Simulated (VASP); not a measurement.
# Y (P6_3/mmc) in VASP: further runs

The runs below take Y through single point, with LDA.

Everything below comes from runs of VASP 6.6.1. Logs are shortened: lines on timing, memory, paths and dates and some standing lists are left out, and cuts for length are marked.

**1. The cell of the first run**

Symmetry: P6_3/mmc, No. 194, hexagonal system. The conventional cell has a = 3.539 Å, b = 3.539 Å, c = 5.525 Å, α = 90.00°, β = 90.00°, γ = 120.00°. Y (site symmetry -6m2) has 12 Y at 3.44 to 3.54 Å within 4.5 Å.

**2. Single point, LDA**

INCAR reads:

```
ALGO     = Normal         # electronic algorithm
EDIFF    = 1E-7           # SCF threshold, eV
ENCUT    = 520            # plane-wave cutoff, eV
ISIF     = 2              # what is computed and relaxed
ISMEAR   = 0              # smearing method
LASPH    = T              # aspherical terms in the spheres
LCHARG   = F              # write CHGCAR
LREAL    = F              # projectors in reciprocal space
LWAVE    = F              # write WAVECAR
NBANDS   = 18             # bands
NELM     = 80             # most SCF steps
PREC     = Accurate       # precision mode
SIGMA    = 0.3            # smearing width, eV
```

KPOINTS reads:

```
k-points
0
Gamma
  10 10 6
```

POSCAR reads:

```
Y
1.0
    3.5392700426      0.0000000000      0.0000000000
   -1.7696350213      3.0650977678      0.0000000000
    0.0000000000      0.0000000000      5.5248319794
Y
2
Direct
    0.3333333333      0.6666666667      0.2500000000
    0.6666666667      0.3333333333      0.7500000000
```

Potentials or basis: VASP PAW LDA potentials, release 64 (Y_sv).

The run is started by

```console
cat potpaw_LDA.64/Y_sv/POTCAR > POTCAR
mpirun -np 1 vasp_std > vasp.out
```

OUTCAR:

```text
EDIFF = 1E-7
   ENCUT = 520
   ISIF = 2
   ISMEAR = 0
   LASPH = T
   LREAL = F
   NELM = 80
   PREC = Accurate

 ion  position               nearest neighbor table
   1  0.333  0.667  0.250-   2 3.44   2 3.44   2 3.44   2 3.44   2 3.44   2 3.44
   2  0.667  0.333  0.750-   1 3.44   1 3.44   1 3.44   1 3.44   1 3.44   1 3.44

  LATTYP: Found a hexagonal cell.
 ALAT       =     3.5392700426
 C/A-ratio  =     1.5610088840

  Lattice vectors:

 A1 = (   3.5392700426,   0.0000000000,   0.0000000000)
 A2 = (  -1.7696350213,   3.0650977678,   0.0000000000)
 A3 = (   0.0000000000,   0.0000000000,   5.5248319794)

Analysis of symmetry for initial positions (statically):
=====================================================================
 Subroutine PRICEL returns:
 Original cell was already a primitive cell.

 Routine SETGRP: Setting up the symmetry group for a
 hexagonal supercell.

 Subroutine GETGRP returns: Found 24 space group operations
 (whereof 12 operations were pure point group operations)
 out of a pool of 24 trial point group operations.

The static configuration has the point symmetry D_3d.
 The point group associated with its full space group is D_6h.

Analysis of symmetry for dynamics (positions and initial velocities):
=====================================================================
 Subroutine PRICEL returns:
 Original cell was already a primitive cell.

 Routine SETGRP: Setting up the symmetry group for a
 hexagonal supercell.

 Subroutine GETGRP returns: Found 24 space group operations
 (whereof 12 operations were pure point group operations)
 out of a pool of 24 trial point group operations.

The dynamic configuration has the point symmetry D_3d.
 The point group associated with its full space group is D_6h.

 Subroutine INISYM returns: Found 24 space group operations
 (whereof 12 operations are pure point group operations),
 and found     1 'primitive' translations

----------------------------------------------------------------------------------------

                                     Primitive cell

  volume of cell :      59.9345

  direct lattice vectors                    reciprocal lattice vectors
     3.539270043  0.000000000  0.000000000     0.282544137  0.163126934  0.000000000
    -1.769635021  3.065097768  0.000000000     0.000000000  0.326253867  0.000000000
     0.000000000  0.000000000  5.524831979     0.000000000  0.000000000  0.181000980

  length of vectors
     3.539270043  3.539270043  5.524831979     0.326253867  0.326253867  0.181000980

  position of ions in fractional coordinates (direct lattice)
     0.333333333  0.666666667  0.250000000
     0.666666667  0.333333333  0.750000000

  ion indices of the primitive-cell ions
   primitive index   ion index
                 1           1
                 2           2

----------------------------------------------------------------------------------------

 KPOINTS: k-points

Automatic generation of k-mesh.
 Grid dimensions read from file:
 generate k-points for:   10   10    6

 Generating k-lattice:

  Cartesian coordinates                     Fractional coordinates (reciprocal lattice)
     0.028254414  0.016312693  0.000000000     0.100000000  0.000000000  0.000000000
     0.000000000  0.032625387  0.000000000     0.000000000  0.100000000  0.000000000
     0.000000000  0.000000000  0.030166830     0.000000000  0.000000000  0.166666667

  Length of vectors
     0.032625387  0.032625387  0.030166830

  Shift w.r.t. Gamma in fractional coordinates (k-lattice)
     0.000000000  0.000000000  0.000000000

 Subroutine IBZKPT returns following result:
 ===========================================

 Found     56 irreducible k-points:

 Following reciprocal coordinates:
            Coordinates               Weight
  0.000000  0.000000  0.000000      1.000000
  0.100000  0.000000  0.000000      6.000000
  0.200000  0.000000  0.000000      6.000000
  0.300000  0.000000  0.000000      6.000000
  0.400000 -0.000000  0.000000      6.000000
  0.500000  0.000000  0.000000      3.000000
[... 16 lines left out ...]
  0.300000  0.100000  0.166667     24.000000
  0.400000  0.100000  0.166667     24.000000
 [... further k-points ...]
   k-points           NKPTS =     56   k-points in BZ     NKDIM =     56   number of bands    NBANDS=     18
   number of dos      NEDOS =    301   number of ions     NIONS =      2
   total plane-waves  NPLWV =  32928
   dimension x,y,z NGX =    28 NGY =   28 NGZ =   42
   dimension x,y,z NGXF=    56 NGYF=   56 NGZF=   84
   ions per type =               2
   NGX,Y,Z   is equivalent  to a cutoff of  13.15, 13.15, 12.64 a.u.
   NGXF,Y,Z  is equivalent  to a cutoff of  26.30, 26.30, 25.28 a.u.
 SYSTEM =  unknown system
   PREC   = accura    normal or accurate (medium, high low for compatibility)
   ISTART =      0    job   : 0-new  1-cont  2-samecut
   ICHARG =      2    charge: 1-file 2-atom 10-const
   ISPIN  =      1    spin polarized calculation?
   LNONCOLLINEAR =      F non collinear calculations
   LSORBIT =      F    spin-orbit coupling
   LASPH  =      T    aspherical Exc in radial PAW
   ENCUT  =  520.0 eV  38.22 Ry    6.18 a.u.   6.58  6.58 10.27*2*pi/ulx,y,z
   NELM   =     80;   NELMIN=  2; NELMDL= -5     # of ELM steps
   EDIFF  = 0.1E-06   stopping-criterion for ELM
   LREAL  =      F    real-space projection
   EDIFFG = 0.1E-05   stopping-criterion for IOM
   NSW    =      0    number of steps for IOM
   IBRION =     -1    ionic relax: 0-MD 1-quasi-New 2-CG
   NFREE  =      0    steps in history (QN), initial steepest desc. (CG)
   ISIF   =      2    stress and relaxation
   ISYM   =      2    0-nonsym 1-usesym 2-fastsym
   POTIM  = 0.5000    time-step for ionic-motion
   TEBEG  =    0.0;   TEEND  =   0.0 temperature during run
   PSTRESS=    0.0 pullay stress
   NELECT =      22.0000    total number of electrons
   NUPDOWN=      -1.0000    fix difference up-down
   EMIN   =  10.00;   EMAX   =-10.00  energy-range for DOS
   EFERMI =   0.00;   METHOD = LEGACY
   ISMEAR =     0;   SIGMA  =   0.30  broadening in eV -4-tet -1-fermi 0-gaus
   EFERMI_NEDOS =   21; number of points for ismear=-14 and -15
   IALGO  =     38    algorithm
   IMIX   =      4    mixing-type and parameters
     AMIX     =   0.40;   BMIX     =  1.00
     AMIX_MAG =   1.60;   BMIX_MAG =  1.00
  volume/ion in A,a.u.               =      29.97       202.23
  Fermi-wavevector in a.u.,A,eV,Ry     =   1.172168  2.215077 18.694117  1.373979
  Thomas-Fermi vector in A             =   2.308601
   LORBIT       =      0    0 simple, 1 ext, 2 COOP (PROOUT), +10 PAW based schemes
   GGA     = CA    functional components
   LHFCALC =     F    Hartree Fock is set to
   AEXX    =    0.0000 exact exchange contribution
   IVDW    =     0    specifies the selected vdW correction
   LEPSILON=     F    determine dielectric tensor
   LRPA    =     F    only Hartree local field effects (RPA)
 non-spin polarized calculation
 Gauss-broadening in eV      SIGMA  =   0.30
  energy-cutoff  :      520.00
  volume of cell :       59.93
 maximum number of plane-waves:      1641
 NGX is ok and might be reduce to    28

 number of electron      22.0000000 magnetization

 Free energy of the ion-electron system (eV)
  ---------------------------------------------------
  ext. energy  EPLUGINS =         0.00000000
  ---------------------------------------------------
  free energy    TOTEN  =       -13.97458036 eV

  energy without entropy =      -13.81967542  energy(sigma->0) =      -13.89712789

 E-fermi :   3.2870     XC(G=0): -10.0043

 val. band max:        3.2073800551   @ k =   0.2000   0.1000   0.0000
 cond. band min:       3.2926526686   @ k =   0.4000   0.1000   0.0000
 fundamental gap:      0.0852726135
 Fermi energy:         3.2870200038

 k-point     1 :       0.0000    0.0000    0.0000
  band No.  band energies     occupation
      1     -38.9519      2.00000
      2     -38.8380      2.00000
      3     -19.4912      2.00000
      4     -18.8308      2.00000
      5     -18.8308      2.00000
      6     -18.7071      2.00000
[... 10 lines left out ...]
     17       6.1771      0.00000
     18       6.1771      0.00000

 k-point     2 :       0.1000    0.0000    0.0000
  band No.  band energies     occupation
      1     -38.9444      2.00000
      2     -38.8355      2.00000
      3     -19.4670      2.00000
      4     -18.8800      2.00000
      5     -18.8476      2.00000
      6     -18.7588      2.00000
[... 10 lines left out ...]
     17       5.9437      0.00000
     18       5.9605      0.00000

 k-point     3 :       0.2000    0.0000    0.0000
  band No.  band energies     occupation
      1     -38.9242      2.00000
      2     -38.8294      2.00000
      3     -19.3989      2.00000
      4     -19.0093      2.00000
      5     -18.8896      2.00000
      6     -18.8891      2.00000
[... 10 lines left out ...]
     17       6.3640      0.00000
     18       6.5383      0.00000

 k-point     4 :       0.3000    0.0000    0.0000
  band No.  band energies     occupation
      1     -38.8973      2.00000
      2     -38.8237      2.00000
      3     -19.3008      2.00000
      4     -19.1692      2.00000
      5     -19.0408      2.00000
      6     -18.9386      2.00000
[... 375 lines left out ...]
      4     -19.0686      2.00000
      5     -19.0252      2.00000
      6     -18.9085      2.00000
[... 10 lines left out ...]
     17       6.8272      0.00000
     18       7.3000      0.00000

 k-point    23 :       0.3000    0.1000    0.1667
  band No.  band energies     occupation
      1     -38.8767      2.00000
      2     -38.8261      2.00000
      3     -19.3151      2.00000
      4     -19.1819      2.00000
      5     -19.0906      2.00000
      6     -18.9662      2.00000
[... 10 lines left out ...]
     17       7.8557      0.00000
     18       8.0888      0.00000

 k-point    24 :       0.4000    0.1000    0.1667
  band No.  band energies     occupation
      1     -38.8584      2.00000
      2     -38.8260      2.00000
      3     -19.3624      2.00000
      4     -19.2323      2.00000
      5     -19.0837      2.00000
      6     -18.9878      2.00000
[... 10 lines left out ...]
     17       8.4703      0.00000
     18       8.7484      0.00000

 [... further k-points ...]
[... 5 lines left out ...]
  --------------------------------------------------------------------------------------
  -------------------------------------------------------------------------------------
  Total       -0.0412544     -0.0412544      0.0247135     -0.0000000      0.0000000      0.0000000
  in kB       -1.1028187     -1.1028187      0.6606449     -0.0000000      0.0000000      0.0000000
  external PRESSURE =      -0.5149975 kB  Pullay stress =       0.0000000 kB

 VOLUME and BASIS-vectors are now :
 -----------------------------------------------------------------------------
  energy-cutoff  :      520.00
  volume of cell :       59.93
      direct lattice vectors                 reciprocal lattice vectors
     3.539270043  0.000000000  0.000000000     0.282544137  0.163126934  0.000000000
    -1.769635021  3.065097768  0.000000000     0.000000000  0.326253867  0.000000000
     0.000000000  0.000000000  5.524831979     0.000000000  0.000000000  0.181000980

 POSITION                                       TOTAL-FORCE (eV/Angst)
 -----------------------------------------------------------------------------------
     -0.00000      2.04340      1.38121         0.000000     -0.000000      0.000000
      1.76964      1.02170      4.14362        -0.000000      0.000000      0.000000
 -----------------------------------------------------------------------------------
    total drift:                               -0.000000      0.000000     -0.000000

  FREE ENERGIE OF THE ION-ELECTRON SYSTEM (eV)
  ---------------------------------------------------
  free  energy   TOTEN  =       -13.9745803613 eV

  energy  without entropy=      -13.8196754186  energy(sigma->0) =      -13.89712789
```

Wall time 42 s (1 thread of Intel Xeon 8481C, shared host); peak memory 0.2 GiB.

Results:

| Item | Value |
| --- | --- |
| Free energy | -13.9746 eV |
| Pressure | -0.1 GPa |
| Band gap on the k mesh | zero (bands 11 and 12 overlap by 1.76 eV) |

Stress tensor (GPa, compression positive):
```
-0.11  0.00  0.00
 0.00 -0.11  0.00
 0.00  0.00  0.07
```

Caveat: so wide a smearing shifts energies and pressures.

**3. Single point, LDA**

INCAR reads:

```
SYSTEM = Y
PREC = Accurate
ENCUT = 520
EDIFF = 1E-6
ISMEAR = 0
SIGMA = 0.01
LREAL = .FALSE.
LASPH = .TRUE.
NELM = 60
ALGO = Normal
ISIF = 2
LWAVE = .FALSE.
LCHARG = .FALSE.
NBANDS = 18
```

KPOINTS reads:

```
regular mesh
0
G
  10 10 6
  0 0 0
```

POSCAR is that of step 2.

Potentials or basis: VASP PAW LDA potentials, release 64 (Y_sv).

The run is started by

```console
cat potpaw_LDA.64/Y_sv/POTCAR > POTCAR
mpirun -np 1 vasp_std > vasp.out
```

OUTCAR:

```text
SYSTEM = Y
   PREC = Accurate
   ENCUT = 520
   EDIFF = 1E-6
   ISMEAR = 0
   LREAL = .FALSE.
   LASPH = .TRUE.
   NELM = 60
   ISIF = 2

 ion  position               nearest neighbor table
   1  0.333  0.667  0.250-   2 3.44   2 3.44   2 3.44   2 3.44   2 3.44   2 3.44
   2  0.667  0.333  0.750-   1 3.44   1 3.44   1 3.44   1 3.44   1 3.44   1 3.44

  LATTYP: Found a hexagonal cell.
 ALAT       =     3.5392700426
 C/A-ratio  =     1.5610088840

  Lattice vectors:

 A1 = (   3.5392700426,   0.0000000000,   0.0000000000)
 A2 = (  -1.7696350213,   3.0650977678,   0.0000000000)
 A3 = (   0.0000000000,   0.0000000000,   5.5248319794)

Analysis of symmetry for initial positions (statically):
=====================================================================
 Subroutine PRICEL returns:
 Original cell was already a primitive cell.

 Routine SETGRP: Setting up the symmetry group for a
 hexagonal supercell.

 Subroutine GETGRP returns: Found 24 space group operations
 (whereof 12 operations were pure point group operations)
[... 157 lines left out ...]
 number of electron      22.0000000 magnetization

 Free energy of the ion-electron system (eV)
  ---------------------------------------------------
  ext. energy  EPLUGINS =         0.00000000
  ---------------------------------------------------
  free energy    TOTEN  =       -13.89658739 eV

  energy without entropy =      -13.89622063  energy(sigma->0) =      -13.89640401

 E-fermi :   3.3124     XC(G=0): -10.0054

 val. band max:        3.3102629079   @ k =   0.2000   0.0000   0.3333
 cond. band min:       3.3154287411   @ k =   0.4000   0.2000   0.3333
 fundamental gap:      0.0051658332
 Fermi energy:         3.3123978013

 k-point     1 :       0.0000    0.0000    0.0000
  band No.  band energies     occupation
      1     -38.9613      2.00000
      2     -38.8475      2.00000
      3     -19.4948      2.00000
      4     -18.8416      2.00000
      5     -18.8416      2.00000
      6     -18.7180      2.00000
[... 481 lines left out ...]
      5     -19.0898      2.00000
      6     -18.9977      2.00000
[... 10 lines left out ...]
     17       8.4646      0.00000
     18       8.7414      0.00000

 [... further k-points ...]
[... 5 lines left out ...]
  --------------------------------------------------------------------------------------
  -------------------------------------------------------------------------------------
  Total        0.0565937      0.0565937     -0.2581428      0.0000000      0.0000000      0.0000000
  in kB        1.5128699      1.5128699     -6.9007064      0.0000000      0.0000000      0.0000000
  external PRESSURE =      -1.2916555 kB  Pullay stress =       0.0000000 kB

 VOLUME and BASIS-vectors are now :
 -----------------------------------------------------------------------------
  energy-cutoff  :      520.00
  volume of cell :       59.93
      direct lattice vectors                 reciprocal lattice vectors
     3.539270043  0.000000000  0.000000000     0.282544137  0.163126934  0.000000000
    -1.769635021  3.065097768  0.000000000     0.000000000  0.326253867  0.000000000
     0.000000000  0.000000000  5.524831979     0.000000000  0.000000000  0.181000980

 POSITION                                       TOTAL-FORCE (eV/Angst)
 -----------------------------------------------------------------------------------
     -0.00000      2.04340      1.38121        -0.000000      0.000000      0.000000
      1.76964      1.02170      4.14362         0.000000     -0.000000      0.000000
 -----------------------------------------------------------------------------------
    total drift:                               -0.000000      0.000000     -0.000000

  FREE ENERGIE OF THE ION-ELECTRON SYSTEM (eV)
  ---------------------------------------------------
  free  energy   TOTEN  =       -13.8965873926 eV

  energy  without entropy=      -13.8962206289  energy(sigma->0) =      -13.89640401
```

OSZICAR:

```text
N       E                     dE             d eps       ncg     rms          rms(c)
DAV:   1     0.901847222491E+02    0.90185E+02   -0.11448E+04  2016   0.118E+03
DAV:   2    -0.686371134390E+01   -0.97048E+02   -0.95426E+02  2544   0.261E+02
DAV:   3    -0.140371277519E+02   -0.71734E+01   -0.71361E+01  3458   0.436E+01
DAV:   4    -0.142667773490E+02   -0.22965E+00   -0.22949E+00  2434   0.736E+00
DAV:   5    -0.142721403472E+02   -0.53630E-02   -0.53614E-02  2862   0.934E-01    0.352E+01
DAV:   6    -0.139578497557E+02    0.31429E+00   -0.38807E-01  2182   0.377E+00    0.217E+01
DAV:   7    -0.139097321879E+02    0.48118E-01   -0.76567E-01  2852   0.466E+00    0.176E+00
DAV:   8    -0.138964519742E+02    0.13280E-01   -0.11751E-01  2428   0.203E+00    0.444E-01
DAV:   9    -0.138966249124E+02   -0.17294E-03   -0.49178E-03  2662   0.471E-01    0.256E-01
DAV:  10    -0.138965853238E+02    0.39589E-04   -0.32055E-04  2902   0.119E-01    0.355E-02
DAV:  11    -0.138965876397E+02   -0.23159E-05   -0.23602E-05  2950   0.342E-02    0.234E-02
DAV:  12    -0.138965873926E+02    0.24711E-06   -0.51529E-06  2198   0.197E-02
   1 F= -.13896587E+02 E0= -.13896404E+02  d E =-.366764E-03
```

stdout:

```text
POSCAR found type information on POSCAR Y
 POSCAR found :  1 types and       2 ions
 scaLAPACK will be used
 LDA part: xc-table for (Slater(with rela. corr.)+CA(PZ))
 , standard interpolation
 POSCAR, INCAR and KPOINTS ok, starting setup
 FFT: planning ... GRIDC
 FFT: planning ... GRID_SOFT
 FFT: planning ... GRID
 WAVECAR not read
 entering main loop
```

Run time: 57 s. Hardware: 1 thread of Intel Xeon 8481C, shared host; peak memory 0.2 GiB.

Results:

| Item | Value |
| --- | --- |
| Free energy | -13.8966 eV |
| Pressure | -0.1 GPa |
| Band gap on the k mesh | zero (bands 11 and 12 overlap by 1.77 eV) |

Stress tensor (GPa, compression positive):
```
 0.15  0.00  0.00
 0.00  0.15  0.00
 0.00  0.00 -0.69
```

Levels at points of the mesh, in eV from the Fermi level:
| k point | band 9 | band 10 | band 11 | band 12 | band 13 | band 14 |
| --- | --- | --- | --- | --- | --- | --- |
| (0.00, 0.00, 0.00) | -4.83 | -2.04 | 1.29 | 1.73 | 1.73 | 2.12 |
| (0.50, 0.00, 0.00) | -1.75 | -1.41 | -0.98 | 0.07 | 1.41 | 1.54 |
| (0.00, 0.00, 0.50) | -3.27 | -3.27 | 0.97 | 0.97 | 1.64 | 1.64 |
| (0.50, 0.00, 0.50) | -1.83 | -1.83 | 0.01 | 0.01 | 1.66 | 1.66 |

The gap in the log of VASP goes by the Fermi energy; the results here count the filled bands.